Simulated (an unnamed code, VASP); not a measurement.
Two plane-wave programs on Fe3Ge

INCAR

```
ALGO     = Normal         # electronic algorithm
EDIFF    = 1E-6           # SCF threshold, eV
ENCUT    = 520            # plane-wave cutoff, eV
GGA      = PS             # functional
ISIF     = 2              # what is computed and relaxed
ISMEAR   = -1             # smearing method
ISPIN    = 2              # spin polarisation
LASPH    = T              # aspherical terms in the spheres
LCHARG   = F              # write CHGCAR
LMAXMIX  = 4              # l up to which the mixer works
LORBIT   = 11             # projections on sites
LREAL    = F              # projectors in reciprocal space
LWAVE    = F              # write WAVECAR
MAGMOM   = 0 3 3 3        # initial moments
NBANDS   = 31             # bands
NELM     = 150            # most SCF steps
PREC     = Accurate       # precision mode
SIGMA    = 0.05           # smearing width, eV
```

File KPOINTS:

```
k-points
0
Gamma
  7 7 7
```

The input POSCAR:

```
Fe3Ge
1.0
    3.5857754603      0.0000000000      0.0000000000
    0.0000000000      3.5857754603      0.0000000000
    0.0000000000      0.0000000000      3.5857754603
Ge Fe
1 3
Direct
    0.0000000000      0.0000000000      0.0000000000
    0.5000000000      0.0000000000      0.5000000000
    0.5000000000      0.5000000000      0.0000000000
    0.0000000000      0.5000000000      0.5000000000
```

Contents of input.yaml:

```yaml
crystal:
  lattice:
    - [3.5857754603, 0.0, 0.0]
    - [0.0, 3.5857754603, 0.0]
    - [0.0, 0.0, 3.5857754603]
  atoms:
    - { symbol: Ge, position: [0.0, 0.0, 0.0] }
    - { symbol: Fe, position: [0.5, 0.0, 0.5], spin: 3.0 }
    - { symbol: Fe, position: [0.5, 0.5, 0.0], spin: 3.0 }
    - { symbol: Fe, position: [0.0, 0.5, 0.5], spin: 3.0 }
hamiltonian:
  xc: pbesol
  pseudopotentials: { kind: paw }
magnetization:
  spin_polarized: true
kpoints:
  mp_grid: { grid: [7, 7, 7] }
scf:
  occupations: { method: fermi_dirac, width: 0.05 }
output:
  forces: true
  stress: true
  eigenvalues: true
```

Alike in both runs: task single point; functional PBEsol; k mesh 7 × 7 × 7; occupations fermi-dirac, width 0.05 eV; collinear spin.

|  | VASP | unnamed code |
| --- | --- | --- |
| version | VASP 6.6.1 | unnamed code |
| potentials or method | VASP PAW PBE potentials, release 64 (Ge_d, Fe) | unnamed-code PAW |
| plane-wave cutoff (eV) | 520 | 420 |
| valence electrons in the cell | 38 | 62 |

The unnamed code gave:

| Item | Value |
| --- | --- |
| gap on the k mesh at the Fermi level (eV) | none |
| pressure (GPa) | -0.5 |
| net moment per atom (μB) | 1.56 |
| size of the moment on the site where the two differ most (μB) | 0.10 |

Q: Which values does VASP return?

A: gap on the k mesh at the Fermi level (eV): none; pressure (GPa): -0.3; net moment per atom (μB): 1.56; size of the moment on the site where the two differ most (μB): 0.13.

VASP's potentials were made for PBE, not for PBEsol. Site moments also hang on the region over which each program counts them. A gap of «none» marks a metal or a gap that the smearing closes. VASP's potentials hold 38 valence electrons a cell and the unnamed code's 62, so a difference there can come from the potentials and not from the codes.

Time and hardware:

|  | VASP | unnamed code |
| --- | --- | --- |
| wall time | not given | 4.2 s |
| run on | 1 core | 2 threads |
| processor | AMD EPYC 7R43 (Zen 3) | Arm Neoverse V1 |
| launch command | `mpirun -np 1 vasp_std > vasp.out` | `dft run input.yaml --threads 2 --pin off --max-ram 5632MiB --backend cpu --events-out ev --progress --plain --runs-dir out` |

Each time is that of a single run on a host shared with other jobs, which can slow it. A run may also have computed things that aren't shown. The unnamed code was a development build.
